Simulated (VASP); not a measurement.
# Co (Fddd) in VASP: further runs, part 2 of 2

VASP 6.6.1.

### Step 3. Single point, BLYP (volume scaled by 0.88)

The input, INCAR:

```
SYSTEM = Co
PREC = Accurate
ENCUT = 520
EDIFF = 1E-7
ISMEAR = -1
SIGMA = 0.1
LREAL = .FALSE.
LASPH = .TRUE.
NELM = 60
ALGO = Normal
ISIF = 2
LWAVE = .FALSE.
LCHARG = .TRUE.
GGA = B5
ALDAX = 1.0
AGGAX = 1.0
AGGAC = 1.0
ALDAC = 0.0
LELF = .TRUE.
LVHAR = .TRUE.
NBANDS = 16
```

The input, KPOINTS:

```
regular mesh
0
G
  16 16 11
  0 0 0
```

The input, POSCAR:

```
Co
1.0
   -2.0941096222      2.0941262789      1.1917934326
    2.0941262789     -2.0941096222      1.1917934326
    2.0949904852      2.0949904852     -1.1917629258
Co
2
Direct
    0.0000023959      0.9999976041      1.0000000000
    0.7499976041      0.2500023959      0.5000000000
```

Potentials or basis: VASP PAW PBE potentials, release 64 (Co).

On the command line:

```bash
cat potpaw_PBE.64/Co/POTCAR > POTCAR
mpirun -np 1 vasp_std > vasp.out
```

OUTCAR:

```text
SYSTEM = Co
   PREC = Accurate
   ENCUT = 520
   EDIFF = 1E-7
   ISMEAR = -1
   LREAL = .FALSE.
   LASPH = .TRUE.
   NELM = 60
   ISIF = 2
   GGA = B5

 ion  position               nearest neighbor table
   1  0.000  1.000  0.000-   2 2.18   2 2.18   2 2.18   2 2.18   2 2.75   2 2.75   2 2.75   2 2.75

   2  0.750  0.250  0.500-   1 2.18   1 2.18   1 2.18   1 2.18   1 2.75   1 2.75   1 2.75   1 2.75

  LATTYP: Found a base centered monoclinic cell.
 ALAT       =     2.3835868653
 B/A-ratio  =     2.4849356656
 C/A-ratio  =     1.3397761762
 COS(beta)  =    -0.3731779428

  Lattice vectors:

 A1 = (  -2.0941096222,   2.0941262789,   1.1917934326)
 A2 = (   2.0941262789,  -2.0941096222,   1.1917934326)
 A3 = (   2.0949904852,   2.0949904852,  -1.1917629258)

Analysis of symmetry for initial positions (statically):
=====================================================================
 Subroutine PRICEL returns:
 Original cell was already a primitive cell.

 Routine SETGRP: Setting up the symmetry group for a
 base centered monoclinic supercell.

 Subroutine GETGRP returns: Found  4 space group operations
 (whereof  2 operations were pure point group operations)
 out of a pool of  4 trial point group operations.

The static configuration has the point symmetry C_2 .
 The point group associated with its full space group is C_2h.

Analysis of symmetry for dynamics (positions and initial velocities):
=====================================================================
 Subroutine PRICEL returns:
 Original cell was already a primitive cell.

 Routine SETGRP: Setting up the symmetry group for a
 base centered monoclinic supercell.

 Subroutine GETGRP returns: Found  4 space group operations
 (whereof  2 operations were pure point group operations)
 out of a pool of  4 trial point group operations.

The dynamic configuration has the point symmetry C_2 .
 The point group associated with its full space group is C_2h.
[... 109 lines left out ...]
   PSTRESS=    0.0 pullay stress
   NELECT =      18.0000    total number of electrons
   NUPDOWN=      -1.0000    fix difference up-down
   EMIN   =  10.00;   EMAX   =-10.00  energy-range for DOS
   EFERMI =   0.00;   METHOD = LEGACY
   ISMEAR =    -1;   SIGMA  =   0.10  broadening in eV -4-tet -1-fermi 0-gaus
   EFERMI_NEDOS =   21; number of points for ismear=-14 and -15
   IALGO  =     38    algorithm
   IMIX   =      4    mixing-type and parameters
     AMIX     =   0.40;   BMIX     =  1.00
     AMIX_MAG =   1.60;   BMIX_MAG =  1.00
  volume/ion in A,a.u.               =      10.46        70.57
  Fermi-wavevector in a.u.,A,eV,Ry     =   1.557221  2.942722 32.993292  2.424939
  Thomas-Fermi vector in A             =   2.660903
   LORBIT       =      0    0 simple, 1 ext, 2 COOP (PROOUT), +10 PAW based schemes
   GGA     = B5    functional components
   LHFCALC =     F    Hartree Fock is set to
   AEXX    =    0.0000 exact exchange contribution
   IVDW    =     0    specifies the selected vdW correction
   LEPSILON=     F    determine dielectric tensor
   LRPA    =     F    only Hartree local field effects (RPA)
 non-spin polarized calculation
  energy-cutoff  :      520.00
  volume of cell :       20.91
 maximum number of plane-waves:       576
   NGX = 11   NGY = 11   NGZ = 11

 number of electron      17.9999999 magnetization

 Free energy of the ion-electron system (eV)
  ---------------------------------------------------
  ext. energy  EPLUGINS =         0.00000000
  ---------------------------------------------------
  free energy    TOTEN  =       -10.72887719 eV

  energy without entropy =      -10.59430697  energy(sigma->0) =      -10.66159208

 E-fermi :  11.2920     XC(G=0): -12.9407

 val. band max:       11.2916370969   @ k =   0.5000   0.1250   0.0000
 cond. band min:      11.2922584200   @ k =  -0.3750   0.1875   0.2727
 fundamental gap:      0.0006213231
 Fermi energy:        11.2920114119

 k-point     1 :       0.0000    0.0000    0.0000
  band No.  band energies     occupation
      1       2.4489      2.00000
      2       6.2874      2.00000
      3       7.5316      2.00000
      4       8.2158      2.00000
      5       8.7389      2.00000
      6      10.5726      1.99850
[... 433 lines left out ...]
      3       7.5515      2.00000
      4       8.1916      2.00000
      5       8.7092      2.00000
      6      10.5644      1.99862
[... 8 lines left out ...]
     15      28.0738      0.00000
     16      34.7684      0.00000

 [... further k-points ...]
[... 5 lines left out ...]
  --------------------------------------------------------------------------------------
  -------------------------------------------------------------------------------------
  Total        4.0444999      4.0444999      3.6890676      0.0016116     -0.0000499     -0.0000499
  in kB      309.8343156    309.8343156    282.6059448      0.1234565     -0.0038204     -0.0038209
  external PRESSURE =     300.7581920 kB  Pullay stress =       0.0000000 kB

 VOLUME and BASIS-vectors are now :
 -----------------------------------------------------------------------------
  energy-cutoff  :      520.00
  volume of cell :       20.91
      direct lattice vectors                 reciprocal lattice vectors
    -2.094109622  2.094126279  1.191793433    -0.000053250  0.238710760  0.419534123
     2.094126279 -2.094109622  1.191793433     0.238710760 -0.000053250  0.419534123
     2.094990485  2.094990485 -1.191762926     0.238663620  0.238663620 -0.000003336

 POSITION                                       TOTAL-FORCE (eV/Angst)
 -----------------------------------------------------------------------------------
      2.09412     -2.09410      1.19179        -0.000274      0.000274     -0.000000
      0.00045      2.09455      0.59591         0.000274     -0.000274      0.000000
 -----------------------------------------------------------------------------------
    total drift:                               -0.000000     -0.000000      0.000000

  FREE ENERGIE OF THE ION-ELECTRON SYSTEM (eV)
  ---------------------------------------------------
  free  energy   TOTEN  =       -10.7288771872 eV

  energy  without entropy=      -10.5943069722  energy(sigma->0) =      -10.66159208
```

OSZICAR:

```text
N       E                     dE             d eps       ncg     rms          rms(c)
DAV:   1     0.834104521045E+02    0.83410E+02   -0.80571E+03 24912   0.150E+03
DAV:   2    -0.969940322508E+01   -0.93110E+02   -0.85356E+02 24272   0.243E+02
DAV:   3    -0.122132606572E+02   -0.25139E+01   -0.24537E+01 29280   0.553E+01
DAV:   4    -0.122607184490E+02   -0.47458E-01   -0.47438E-01 34904   0.577E+00
DAV:   5    -0.122610021257E+02   -0.28368E-03   -0.28366E-03 30224   0.474E-01    0.128E+01
DAV:   6    -0.109826999251E+02    0.12783E+01   -0.70134E+00 26536   0.536E+01    0.395E+00
DAV:   7    -0.107569785807E+02    0.22572E+00   -0.91252E-01 29296   0.187E+01    0.227E+00
DAV:   8    -0.107305405935E+02    0.26438E-01   -0.13127E-02 38776   0.174E+00    0.556E-01
DAV:   9    -0.107290012611E+02    0.15393E-02   -0.12044E-03 35544   0.385E-01    0.177E-01
DAV:  10    -0.107288954368E+02    0.10582E-03   -0.64063E-05 30808   0.110E-01    0.554E-02
DAV:  11    -0.107288765240E+02    0.18913E-04   -0.35263E-06 35112   0.197E-02    0.679E-03
DAV:  12    -0.107288774756E+02   -0.95163E-06   -0.17641E-07 22472   0.689E-03    0.133E-03
DAV:  13    -0.107288771958E+02    0.27979E-06   -0.44787E-08 14944   0.231E-03    0.152E-04
DAV:  14    -0.107288771872E+02    0.86079E-08   -0.47409E-09 13856   0.763E-04
   1 F= -.10728877E+02 E0= -.10661592E+02  d E =-.134570E+00
```

stdout:

```text
POSCAR found type information on POSCAR Co
 POSCAR found :  1 types and       2 ions
 scaLAPACK will be used
 -----------------------------------------------------------------------------
|                                                                             |
|                                                                             |
|     You enforced a specific xc type in the INCAR file but a different       |
|     I HOPE YOU KNOW WHAT YOU ARE DOING!                                     |
|                                                                             |
 -----------------------------------------------------------------------------

 LDA part: xc-table for (Slater(with rela. corr.)+VWN5), standard interpolation
 POSCAR, INCAR and KPOINTS ok, starting setup
 FFT: planning ... GRIDC
 FFT: planning ... GRID_SOFT
 FFT: planning ... GRID
 WAVECAR not read
 entering main loop
```

Run time: 1.8 min. Hardware: 1 thread of Intel Xeon Platinum 8559C (Emerald Rapids), shared host; peak memory 0.31 GiB.

What came out:

| Property | Result |
| --- | --- |
| Free energy | -10.7289 eV |
| Pressure | 30.1 GPa |
| Band gap on the k mesh | zero (band 9 reaches 12.08 eV, above the bottom of band 10 at 10.64 eV) |

Stress tensor (GPa, compression positive):
```
30.98  0.01  0.00
 0.01 30.98  0.00
 0.00  0.00 28.26
```

Caveat: the PAW data sets were made with another functional, which shifts forces and pressure a little; the run has no spin polarisation. Spin polarisation is off, so any magnetic state and its effect on volume and gap are missing.

### Step 4. Single point, BLYP (volume scaled by 0.92)

The input, INCAR:

```
AGGAC    = 1.0          
AGGAX    = 1.0          
ALDAC    = 0.0          
ALDAX    = 1.0          
ALGO     = Normal         # electronic algorithm
EDIFF    = 1E-7           # SCF threshold, eV
ENCUT    = 520            # plane-wave cutoff, eV
GGA      = B5             # functional
ISIF     = 2              # what is computed and relaxed
ISMEAR   = -1             # smearing method
LASPH    = True           # aspherical terms in the spheres
LCHARG   = False          # write CHGCAR
LREAL    = False          # projectors in reciprocal space
LWAVE    = False          # write WAVECAR
NBANDS   = 16             # bands
NELM     = 100            # most SCF steps
PREC     = Accurate       # precision mode
SIGMA    = 0.1            # smearing width, eV
```

The input, KPOINTS:

```
k-points
0
Gamma
  16 16 11
```

The input, POSCAR:

```
Co
1.0
   -2.1253695983      2.1253865037      1.2095840171
    2.1253865037     -2.1253695983      1.2095840171
    2.1262636105      2.1262636105     -1.2095530549
Co
2
Direct
    0.0000023959      0.9999976041      1.0000000000
    0.7499976041      0.2500023959      0.5000000000
```

On the command line:

```bash
cat potpaw_PBE.64/Co/POTCAR > POTCAR
mpirun -np 1 vasp_std > vasp.out
```

Run time: 96 s. Hardware: 1 thread of Intel Xeon Platinum 8559C (Emerald Rapids), shared host; peak memory 0.32 GiB.

The run converged. Its results:

| Quantity | Value |
| --- | --- |
| Free energy | -10.8689 eV |
| Pressure | 17.5 GPa |
| Band gap on the k mesh | zero (band 9 reaches 11.33 eV, above the bottom of band 10 at 9.98 eV) |

Stress tensor (GPa, compression positive):
```
18.07  0.01  0.00
 0.01 18.07  0.00
 0.00  0.00 16.43
```

Levels at points of the mesh, in eV from the Fermi level:
```csv
k point,band 5,band 6,band 7,band 8,band 9,band 10,band 11,band 12,band 13,band 14
"(0.00, 0.00, 0.00)",-2.39,-0.67,-0.67,-0.61,-0.61,0.60,1.25,7.47,7.48,14.15
"(0.50, 0.00, 0.00)",-1.56,-1.32,-1.06,-0.37,0.30,0.39,1.91,5.29,8.69,9.15
"(0.50, 0.50, 0.00)",-2.25,-2.25,-0.85,-0.85,-0.01,0.00,0.37,0.37,14.16,14.16
```

Caveat: the PAW data sets were made with another functional, which shifts forces and pressure a little; the run has no spin polarisation.

### Step 5. The runs side by side

| cell | k mesh | gap on the mesh (eV) | pressure (GPa) |
| --- | --- | --- | --- |
| a = 3.331, b = 3.331, c = 3.332 Å, angles 98.0, 98.0, 136.2°, 2 atoms | 15 × 15 × 10 | none | -0.3 |
| a = 3.192, b = 3.192, c = 3.193 Å, angles 98.0, 98.0, 136.2°, 2 atoms | 16 × 16 × 11 | none | 30.1 |
| a = 3.240, b = 3.240, c = 3.241 Å, angles 98.0, 98.0, 136.2°, 2 atoms | 16 × 16 × 11 | none | 17.5 |

Alike in all rows: task single point; level BLYP; potentials or basis VASP PAW PBE potentials, release 64 (Co); no spin polarisation; cutoff (eV) 520; smearing fermi-dirac 0.1 eV.

Caveats: the PAW data sets were made with another functional, which shifts forces and pressure a little; the run has no spin polarisation.

Absolute energies hang on the potentials; compare differences alone.
